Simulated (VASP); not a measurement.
# Al16Zn7O32 (a cell with a defect) in VASP: single point with PBEsol

Aim: the single point of Al16Zn7O32 (a cell with a defect) with PBEsol.

All numbers are computed with VASP 6.6.1; they aren't measurements. Logs are shortened: lines on timing, memory, paths and dates and some standing lists are left out, and cuts for length are marked.

### 1 The cell of the first run

The cell holds a defect, 55 atoms: a = 8.091 Å, b = 8.091 Å, c = 8.091 Å, α = 90.00°, β = 90.00°, γ = 90.00°.

### 2 Single point, PBEsol

Contents of INCAR:

```
SYSTEM = Al16Zn7O32
ALGO = Normal ; EDIFF = 1E-6
ENCUT = 520 ; GGA = PS
GGA_COMPAT = .False. ; ISIF = 2
ISMEAR = -1 ; ISYM = 0
LASPH = .True. ; LCHARG = .True.
LELF = .True. ; LREAL = Auto
LVHAR = .True. ; LWAVE = .False.
NBANDS = 195 ; NELECT = 326.0
NELM = 120 ; PREC = Accurate
SIGMA = 0.05
```

Contents of KPOINTS:

```
Automatic mesh
0
Gamma
  1 1 1
  0.25 0.25 0.25
```

Contents of POSCAR:

```
Al16Zn7O32
1.0
    8.0908070000      0.0000000000      0.0000000000
    0.0000000000      8.0908070000      0.0000000000
    0.0000000000      0.0000000000      8.0908070000
Al O Zn
16 32 7
Direct
    0.5002130000      0.0006090000      0.9998870000
    0.7507800000      0.2512630000      0.0053350000
    0.7506940000      0.0061910000      0.2505110000
    0.9991890000      0.4999440000      0.0052200000
    0.2500430000      0.7503400000      0.9998770000
    0.9993830000      0.0061500000      0.4991060000
    0.5054340000      0.4999840000      0.4989350000
    0.2446200000      0.2512160000      0.4991600000
    0.2443830000      0.4998330000      0.2503870000
    0.5055140000      0.2513610000      0.2504190000
    0.7508170000      0.7450800000      0.4991440000
    0.2500450000      0.0007050000      0.7496720000
    0.7506760000      0.4998780000      0.7441160000
    0.9994050000      0.7451880000      0.2504180000
    0.9993790000      0.2512210000      0.7442780000
    0.5001580000      0.7504420000      0.7496540000
    0.5117230000      0.0121610000      0.2348490000
    0.7314900000      0.2320540000      0.2313210000
    0.5117030000      0.2355810000      0.0114360000
    0.7351520000      0.0122060000      0.0114930000
    0.0184230000      0.5190650000      0.2312990000
    0.2382670000      0.7389110000      0.2345730000
    0.0150200000      0.7390530000      0.0113130000
    0.2384450000      0.5155790000      0.0113030000
    0.0150810000      0.0122570000      0.7382110000
    0.2384040000      0.2353190000      0.7380680000
    0.0185560000      0.2321360000      0.5182230000
    0.2384780000      0.0121590000      0.5148020000
    0.2663450000      0.2638790000      0.2630190000
    0.4836420000      0.4875270000      0.2627170000
    0.4837560000      0.2636640000      0.4865620000
    0.2661290000      0.4874530000      0.4865340000
    0.5115340000      0.5156200000      0.7381760000
    0.7349060000      0.7388120000      0.7380620000
    0.5116560000      0.7391360000      0.5148230000
    0.7314300000      0.5189670000      0.5181410000
    0.7633440000      0.7669650000      0.2631120000
    0.9868800000      0.9843670000      0.2628430000
    0.9869060000      0.7667110000      0.4866390000
    0.7631100000      0.9844000000      0.4865940000
    0.7632680000      0.2638710000      0.7661600000
    0.9867980000      0.4873680000      0.7658030000
    0.9869400000      0.2636340000      0.9835100000
    0.7629970000      0.4874170000      0.9834380000
    0.2637360000      0.7644120000      0.7634710000
    0.4864810000      0.9869440000      0.7633310000
    0.4864590000      0.7641050000      0.9861370000
    0.2636410000      0.9869130000      0.9861150000
    0.3748990000      0.8754440000      0.3746200000
    0.3749660000      0.3753590000      0.8747120000
    0.1224710000      0.1283360000      0.1275720000
    0.8749910000      0.8754810000      0.8746390000
    0.6280970000      0.6229600000      0.1277520000
    0.6279700000      0.1285530000      0.6220910000
    0.1224970000      0.6229750000      0.6222170000
```

Potentials or basis: VASP PAW PBE potentials, release 64 (Al, O, Zn).

Command:

```console
$ cat potpaw_PBE.64/Al/POTCAR potpaw_PBE.64/O/POTCAR potpaw_PBE.64/Zn/POTCAR > POTCAR
$ mpirun -np 1 vasp_std > vasp.out
```

OUTCAR:

```text
SYSTEM = Al16Zn7O32
   EDIFF = 1E-6
   ENCUT = 520
   GGA = PS
   ISIF = 2
   ISMEAR = -1
   ISYM = 0
   LASPH = .True.
   LREAL = Auto
   NELECT = 326.0
   NELM = 120
   PREC = Accurate

 ion  position               nearest neighbor table
   1  0.500  0.001  1.000-  20 1.91  17 1.91  19 1.91  47 1.92  46 1.92  48 1.92  12 2.86  16 2.86
                             5 2.86   3 2.87   2 2.87  10 2.87
   2  0.751  0.251  0.005-  18 1.84  44 1.92  43 1.92  20 1.94  19 1.94  41 1.94   3 2.80  10 2.81
                             4 2.84   1 2.87  15 2.92  13 2.92
   3  0.751  0.006  0.251-  18 1.84  40 1.92  38 1.92  17 1.94  20 1.94  37 1.94   2 2.80  10 2.81
                             6 2.84   1 2.87  14 2.92  11 2.92
   4  0.999  0.500  0.005-  21 1.84  44 1.92  43 1.92  23 1.94  24 1.94  42 1.94   9 2.81  14 2.81
                             2 2.84   5 2.87  13 2.92  15 2.92
   5  0.250  0.750  1.000-  22 1.90  24 1.90  23 1.91  47 1.92  45 1.92  48 1.92  16 2.86   1 2.86
                            12 2.86   9 2.87  14 2.87   4 2.87
   6  0.999  0.006  0.499-  27 1.84  38 1.92  40 1.92  28 1.94  25 1.94  39 1.94  15 2.80   8 2.81
                             3 2.84  12 2.87  11 2.92  14 2.92
   7  0.505  0.500  0.499-  36 1.84  30 1.92  31 1.92  35 1.94  33 1.94  32 1.94  13 2.81  11 2.81
                            10 2.84  16 2.87   8 2.92   9 2.92
   8  0.245  0.251  0.499-  27 1.84  29 1.92  32 1.92  26 1.94  28 1.94  31 1.94   6 2.81  15 2.81
                             9 2.85  12 2.87   7 2.92  10 2.92
   9  0.244  0.500  0.250-  21 1.84  29 1.92  32 1.92  24 1.94  22 1.94  30 1.94  14 2.81   4 2.81
                             8 2.85   5 2.87   7 2.92  10 2.92
  10  0.506  0.251  0.250-  18 1.84  31 1.92  30 1.92  19 1.94  17 1.94  29 1.94   3 2.81   2 2.81
                             7 2.84   1 2.87   9 2.92   8 2.92
  11  0.751  0.745  0.499-  36 1.84  37 1.92  39 1.92  34 1.94  35 1.94  40 1.94  13 2.80   7 2.81
                            14 2.85  16 2.87   6 2.92   3 2.92
  12  0.250  0.001  0.750-  26 1.90  28 1.90  25 1.91  45 1.92  46 1.92  48 1.92  16 2.86   1 2.86
                             5 2.86   8 2.87  15 2.87   6 2.87
  13  0.751  0.500  0.744-  36 1.84  41 1.92  42 1.92  34 1.94  33 1.94  44 1.94  11 2.80   7 2.81
                            15 2.85  16 2.87   4 2.92   2 2.92
  14  0.999  0.745  0.250-  21 1.84  37 1.92  39 1.92  22 1.94  23 1.94  38 1.94   9 2.81   4 2.81
                            11 2.85   5 2.87   6 2.92   3 2.92
  15  0.999  0.251  0.744-  27 1.84  42 1.92  41 1.92  25 1.94  26 1.94  43 1.94   6 2.80   8 2.81
                            13 2.85  12 2.87   2 2.92   4 2.92
[... 18 lines left out ...]
  33  0.512  0.516  0.738-  16 1.90  50 1.93  13 1.94   7 1.94
  34  0.735  0.739  0.738-  16 1.90  52 1.93  11 1.94  13 1.94
  35  0.512  0.739  0.515-  16 1.90  49 1.93  11 1.94   7 1.94
  36  0.731  0.519  0.518-  13 1.84   7 1.84  11 1.84
  37  0.763  0.767  0.263-  11 1.92  14 1.92  53 1.94   3 1.94
  38  0.987  0.984  0.263-   3 1.92   6 1.92  51 1.94  14 1.94
  39  0.987  0.767  0.487-  11 1.92  14 1.92  55 1.94   6 1.94
  40  0.763  0.984  0.487-   3 1.92   6 1.92  54 1.94  11 1.94
  41  0.763  0.264  0.766-  13 1.92  15 1.92  54 1.94   2 1.94
  42  0.987  0.487  0.766-  13 1.92  15 1.92  55 1.94   4 1.94
[... 11 lines left out ...]
  54  0.628  0.129  0.622-  41 1.94  40 1.94  31 1.94  46 1.98
  55  0.122  0.623  0.622-  32 1.94  42 1.94  39 1.94  45 1.98

IMPORTANT INFORMATION: All symmetrisations will be switched off!
NOSYMM: (Re-)initialisation of all symmetry stuff for point group C_1.

----------------------------------------------------------------------------------------

                                     Primitive cell

  volume of cell :     529.6336

  direct lattice vectors                    reciprocal lattice vectors
     8.090807000  0.000000000  0.000000000     0.123597065  0.000000000  0.000000000
     0.000000000  8.090807000  0.000000000     0.000000000  0.123597065  0.000000000
     0.000000000  0.000000000  8.090807000     0.000000000  0.000000000  0.123597065

  length of vectors
     8.090807000  8.090807000  8.090807000     0.123597065  0.123597065  0.123597065

  position of ions in fractional coordinates (direct lattice)
     0.500213000  0.000609000  0.999887000
     0.750780000  0.251263000  0.005335000
     0.750694000  0.006191000  0.250511000
     0.999189000  0.499944000  0.005220000
     0.250043000  0.750340000  0.999877000
     0.999383000  0.006150000  0.499106000
[... 47 lines left out ...]
     0.627970000  0.128553000  0.622091000
     0.122497000  0.622975000  0.622217000

  ion indices of the primitive-cell ions
   primitive index   ion index
                 1           1
                 2           2
                 3           3
                 4           4
                 5           5
                 6           6
[... 47 lines left out ...]
                54          54
                55          55

----------------------------------------------------------------------------------------

 KPOINTS: Automatic mesh

Automatic generation of k-mesh.
 Grid dimensions read from file:
 generate k-points for:    1    1    1

 Generating k-lattice:

  Cartesian coordinates                     Fractional coordinates (reciprocal lattice)
     0.123597065  0.000000000  0.000000000     1.000000000  0.000000000  0.000000000
     0.000000000  0.123597065  0.000000000     0.000000000  1.000000000  0.000000000
     0.000000000  0.000000000  0.123597065     0.000000000  0.000000000  1.000000000

  Length of vectors
     0.123597065  0.123597065  0.123597065

  Shift w.r.t. Gamma in fractional coordinates (k-lattice)
     0.250000000  0.250000000  0.250000000

 Subroutine IBZKPT returns following result:
 ===========================================

 Found      4 irreducible k-points:

 Following reciprocal coordinates:
            Coordinates               Weight
  0.250000  0.250000  0.250000      2.000000
 -0.250000  0.250000  0.250000      2.000000
 -0.250000 -0.250000  0.250000      2.000000
  0.250000 -0.250000  0.250000      2.000000
   k-points           NKPTS =      4   k-points in BZ     NKDIM =      4   number of bands    NBANDS=    195
   number of dos      NEDOS =    301   number of ions     NIONS =     55
   total plane-waves  NPLWV = 216000
   dimension x,y,z NGX =    60 NGY =   60 NGZ =   60
   dimension x,y,z NGXF=   120 NGYF=  120 NGZF=  120
   ions per type =              16  32   7
   NGX,Y,Z   is equivalent  to a cutoff of  12.33, 12.33, 12.33 a.u.
   NGXF,Y,Z  is equivalent  to a cutoff of  24.66, 24.66, 24.66 a.u.
 SYSTEM =  Al16Zn7O32
   PREC   = accura    normal or accurate (medium, high low for compatibility)
   ISTART =      0    job   : 0-new  1-cont  2-samecut
   ICHARG =      2    charge: 1-file 2-atom 10-const
   ISPIN  =      1    spin polarized calculation?
   LNONCOLLINEAR =      F non collinear calculations
   LSORBIT =      F    spin-orbit coupling
   LASPH  =      T    aspherical Exc in radial PAW
   ENCUT  =  520.0 eV  38.22 Ry    6.18 a.u.  15.04 15.04 15.04*2*pi/ulx,y,z
   NELM   =    120;   NELMIN=  2; NELMDL= -5     # of ELM steps
   EDIFF  = 0.1E-05   stopping-criterion for ELM
   LREAL  =      T    real-space projection
   EDIFFG = 0.1E-04   stopping-criterion for IOM
   NSW    =      0    number of steps for IOM
   IBRION =     -1    ionic relax: 0-MD 1-quasi-New 2-CG
   NFREE  =      0    steps in history (QN), initial steepest desc. (CG)
   ISIF   =      2    stress and relaxation
   ISYM   =      0    0-nonsym 1-usesym 2-fastsym
   POTIM  = 0.5000    time-step for ionic-motion
   TEBEG  =    0.0;   TEEND  =   0.0 temperature during run
   PSTRESS=    0.0 pullay stress
   NELECT =     326.0000    total number of electrons
   NUPDOWN=      -1.0000    fix difference up-down
   EMIN   =  10.00;   EMAX   =-10.00  energy-range for DOS
   EFERMI =   0.00;   METHOD = LEGACY
   ISMEAR =    -1;   SIGMA  =   0.05  broadening in eV -4-tet -1-fermi 0-gaus
   EFERMI_NEDOS =   21; number of points for ismear=-14 and -15
   IALGO  =     38    algorithm
   IMIX   =      4    mixing-type and parameters
     AMIX     =   0.40;   BMIX     =  1.00
     AMIX_MAG =   1.60;   BMIX_MAG =  1.00
  volume/ion in A,a.u.               =       9.63        64.98
  Fermi-wavevector in a.u.,A,eV,Ry     =   1.392587  2.631607 26.385741  1.939297
  Thomas-Fermi vector in A             =   2.516315
   LORBIT       =      0    0 simple, 1 ext, 2 COOP (PROOUT), +10 PAW based schemes
   GGA     = PS    functional components
   LHFCALC =     F    Hartree Fock is set to
   AEXX    =    0.0000 exact exchange contribution
   IVDW    =     0    specifies the selected vdW correction
   LEPSILON=     F    determine dielectric tensor
   LRPA    =     F    only Hartree local field effects (RPA)
 non-spin polarized calculation
  energy-cutoff  :      520.00
  volume of cell :      529.63
 maximum number of plane-waves:     14300
   NGX = 31   NGY = 31   NGZ = 31

 number of electron     326.0000116 magnetization

 Free energy of the ion-electron system (eV)
  ---------------------------------------------------
  ext. energy  EPLUGINS =         0.00000000
  ---------------------------------------------------
  free energy    TOTEN  =      -379.06505951 eV

  energy without entropy =     -379.06505951  energy(sigma->0) =     -379.06505951

 E-fermi :   5.6418     XC(G=0): -11.5397

 val. band max:        4.3486334277   @ k =   0.2500   0.2500   0.2500
 cond. band min:       8.9901587677   @ k =   0.2500  -0.2500   0.2500
 fundamental gap:      4.6415253400
 Fermi energy:         5.6418336256

 k-point     1 :       0.2500    0.2500    0.2500
  band No.  band energies     occupation
      1     -14.9099      2.00000
      2     -14.5598      2.00000
      3     -14.5076      2.00000
      4     -14.5074      2.00000
      5     -14.0396      2.00000
      6     -14.0388      2.00000
[... 701 lines left out ...]
    174      12.2575      0.00000
    175      12.2647      0.00000
 [bands above 175 left out]

------------------------ aborting loop because EDIFF is reached ----------------------------------------

  FORCE on cell =-STRESS in cart. coord.  units (eV):
  Direction    XX          YY          ZZ          XY          YZ          ZX
  --------------------------------------------------------------------------------------
  -------------------------------------------------------------------------------------
  Total       20.7853512     20.8078253     20.7879431      0.0909562      0.1002975      0.0911904
  in kB       62.8770887     62.9450743     62.8849292      0.2751487      0.3034067      0.2758573
  external PRESSURE =      62.9023641 kB  Pullay stress =       0.0000000 kB

 VOLUME and BASIS-vectors are now :
 -----------------------------------------------------------------------------
  energy-cutoff  :      520.00
  volume of cell :      529.63
      direct lattice vectors                 reciprocal lattice vectors
     8.090807000  0.000000000  0.000000000     0.123597065  0.000000000  0.000000000
     0.000000000  8.090807000  0.000000000     0.000000000  0.123597065  0.000000000
     0.000000000  0.000000000  8.090807000     0.000000000  0.000000000  0.123597065

 POSITION                                       TOTAL-FORCE (eV/Angst)
 -----------------------------------------------------------------------------------
      4.04713      0.00493      8.08989         0.007921      0.015074      0.010076
      6.07442      2.03292      0.04316         0.011292      0.014474     -0.029164
      6.07372      0.05009      2.02684         0.021386     -0.039402      0.018798
      8.08425      4.04495      0.04223        -0.005534     -0.018108     -0.028644
      2.02305      6.07086      8.08981        -0.018220      0.002564      0.001270
      8.08581      0.04976      4.03817        -0.017937     -0.037056     -0.020380
[... 47 lines left out ...]
      5.08078      1.04010      5.03322        -0.022147     -0.022017      0.009032
      0.99110      5.04037      5.03424         0.003989      0.007330      0.004578
 -----------------------------------------------------------------------------------
    total drift:                                0.002275      0.035159     -0.009937

  FREE ENERGIE OF THE ION-ELECTRON SYSTEM (eV)
  ---------------------------------------------------
  free  energy   TOTEN  =      -379.0650595131 eV

  energy  without entropy=     -379.0650595131  energy(sigma->0) =     -379.06505951
```

Wall time 24 min (1 thread of Oxide Virtual Turin-like, shared host); peak memory 0.61 GiB.

Results:

* Free energy: -379.0651 eV
* Largest force: 0.080 eV/Å

Forces on the atoms (eV/Å):
```
Al   0.008  0.015  0.010
Al   0.011  0.014 -0.029
Al   0.021 -0.039  0.019
Al  -0.006 -0.018 -0.029
Al  -0.018  0.003  0.001
Al  -0.018 -0.037 -0.020
Al  -0.031 -0.016 -0.006
Al   0.020  0.019 -0.025
Al   0.033 -0.012  0.018
Al  -0.027  0.006  0.016
Al   0.004  0.026 -0.020
Al  -0.015  0.004 -0.010
Al   0.010 -0.022  0.037
Al  -0.020  0.019  0.016
Al  -0.017  0.018  0.025
Al   0.004 -0.003 -0.008
O    0.015  0.029 -0.052
O    0.025  0.038  0.018
O    0.020 -0.045  0.021
O   -0.046  0.022  0.013
O   -0.023 -0.014  0.001
O   -0.015 -0.023 -0.020
O    0.036 -0.046  0.029
O   -0.045  0.030  0.026
O    0.030  0.020 -0.036
O   -0.015 -0.007 -0.015
O   -0.019  0.012 -0.015
O   -0.033  0.025  0.028
O    0.032  0.020  0.025
O   -0.032 -0.037  0.052
O   -0.038  0.056 -0.032
O    0.059 -0.037 -0.029
O    0.027  0.030 -0.042
O   -0.016 -0.014 -0.020
O    0.024 -0.047  0.026
O    0.017 -0.009 -0.021
O    0.025  0.031  0.023
O   -0.031 -0.039  0.052
O   -0.034  0.060 -0.034
O    0.057 -0.045 -0.026
O    0.030  0.022  0.029
O   -0.028 -0.029  0.062
O   -0.041  0.058 -0.038
O    0.058 -0.034 -0.034
O    0.020  0.002  0.019
O   -0.014 -0.018  0.035
O   -0.019  0.032 -0.018
O    0.039 -0.023 -0.015
Zn   0.007  0.006  0.007
Zn   0.006  0.009  0.002
Zn   0.007 -0.012 -0.014
Zn  -0.002  0.007  0.004
Zn  -0.026  0.008 -0.021
Zn  -0.022 -0.022  0.009
Zn   0.004  0.007  0.005
```

Levels at points of the mesh, in eV from the Fermi level:
```
           k point  band 161  band 162  band 163  band 164  band 165  band 166
(0.25, 0.25, 0.25)     -1.55     -1.29     -1.29      3.35      4.66      4.66
```

Caveat: the cell carries a net charge on a neutralising background, which shifts energy and pressure; the cell is charged against a uniform background, so pressure and absolute levels hang on convention; the PAW data sets were made with another functional, which shifts forces and pressure a little.
